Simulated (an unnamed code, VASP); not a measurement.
Te2Mo: VASP beside the unnamed code

File INCAR:

```
PREC = Accurate ; ENCUT = 400
EDIFF = 1E-6 ; ISMEAR = 0
SIGMA = 0.02 ; LREAL = False
LASPH = True ; NELM = 120
ALGO = Normal ; ISIF = 2
LWAVE = False ; LCHARG = False
LDIPOL = True ; IDIPOL = 3
DIPOL = 0.5 0.5 0.500 ; GGA = PE
IVDW = 12 ; NBANDS = 20
GGA_COMPAT = False ; NELMDL = -8
```

Contents of KPOINTS:

```
Automatic mesh
0
Gamma
  9 9 1
```

POSCAR

```
Te2Mo
1.0
    3.5750000000      0.0000000000      0.0000000000
   -1.7875000000      3.0960408185      0.0000000000
    0.0000000000      0.0000000000     32.0000000000
Mo Te
1 2
Direct
    0.0000000000      0.0000000000      0.5000000000
    0.3333333333      0.6666666667      0.5552968750
    0.3333333333      0.6666666667      0.4447031250
```

Input for the unnamed code:

```yaml
crystal:
  lattice:
    - [3.575, 0.0, 0.0]
    - [-1.7875, 3.0960408185, 0.0]
    - [0.0, 0.0, 32.0]
  atoms:
    - { symbol: Mo, position: [0.0, 0.0, 0.5] }
    - { symbol: Te, position: [0.3333333333, 0.6666666667, 0.555296875] }
    - { symbol: Te, position: [0.3333333333, 0.6666666667, 0.444703125] }
  periodic: [true, true, false]
basis:
  ecutwfc: 420
kpoints:
  mp_grid: { grid: [9, 9, 1] }
hamiltonian:
  xc: pbe
  pseudopotentials: { kind: paw, paw: { folder: soft_1 } }
  dispersion: d3bj
scf:
  occupations: { method: gaussian, width: 0.02 }
output:
  forces: true
  stress: true
  eigenvalues: true
```

Alike in both runs: task single point; functional PBE; dispersion D3(BJ); k mesh 9 × 9 × 1; occupations gaussian, width 0.02 eV; no spin polarisation.

|  | VASP | unnamed code |
| --- | --- | --- |
| version | VASP 6.6.1 | unnamed code |
| potentials or method | VASP PAW PBE potentials, release 64 (Mo_sv, Te), cutoff 400 eV | scalar-relativistic, plane waves, PAW |
| valence electrons in the cell | 26 | 46 |

```tsv
	VASP	unnamed code	unnamed code less VASP
gap on the k mesh at the Fermi level (eV)	1.00	1.00	+0.002
least direct gap on the mesh (eV)	1.00	1.00	+0.002
rms of the force components (eV/Å)	0.148	0.140	-0.0083
```

Atom by atom the forces differ by 0.008 eV/Å (rms over components). VASP's potentials hold 26 valence electrons a cell and the unnamed code's 46, so a difference there can come from the potentials and not from the codes.

Spin-orbit coupling is off throughout.

Cost of the runs:

|  | VASP | unnamed code |
| --- | --- | --- |
| wall time | not given | 12 s |
| run on | 1 core | 1 thread |
| processor | Intel Xeon 8259CL | Arm Neoverse V2 |
| launch command | `mpirun -np 1 vasp_std > vasp.out` | `dft run input.yaml --threads 1 --pin off --max-ram 3072MiB --backend cpu --events-out ev --progress --plain --runs-dir out` |

Each time is that of a single run on a shared host, so it is rough. A run may also have computed things that aren't shown. The unnamed code was a development build. These times show the scale of the cost.
